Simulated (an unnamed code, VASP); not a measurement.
**Two plane-wave programs on Sr**

```
Sr
1.0
     4.13760    0.00000    0.00000
    -2.06880    3.58327    0.00000
     0.00000    0.00000    6.76800
Sr
2
Cartesian
  0.0000 2.3888 1.6920
  2.0688 1.1944 5.0760
```

Change from the starting cell: strain -0.040 along x and y, -0.040 along z, atoms carried along.

Alike in both runs: task single point; functional PBEsol; k mesh 12 × 12 × 8; occupations gaussian, width 0.15 eV; no spin polarisation.

```csv
,VASP,unnamed code
version,VASP 6.6.1,unnamed code
potentials or method,"VASP PAW PBE potentials, release 64 (Sr_sv)","scalar-relativistic, plane waves, PAW"
plane-wave cutoff (eV),520,420
valence electrons in the cell,20,20
```

```tsv
	VASP	unnamed code	unnamed code less VASP
gap on the k mesh at the Fermi level (eV)	none	none	-
pressure (GPa)	0.6	0.5	-0.01
traceless stress, the component that is largest in VASP (GPa)	0.07	0.07	0.000
```

VASP's potentials were made for PBE, not for PBEsol. A gap of «none» marks a metal or a gap that the smearing closes.

How long it took:

|  | VASP | unnamed code |
| --- | --- | --- |
| wall time | not given | 6.7 s |
| run on | 1 core | 1 thread |
| processor | Intel Xeon 8259CL | Arm Neoverse V1 |
| launch command | `mpirun -np 1 vasp_std > vasp.out` | `dft run input.yaml --threads 1 --pin off --max-ram 2560MiB --backend cpu --events-out ev --progress --plain --runs-dir out` |

Each time is that of a single run on a shared host, so it is rough. A run may also have computed things that aren't shown. The unnamed code was a development build. These times show the scale of the cost.
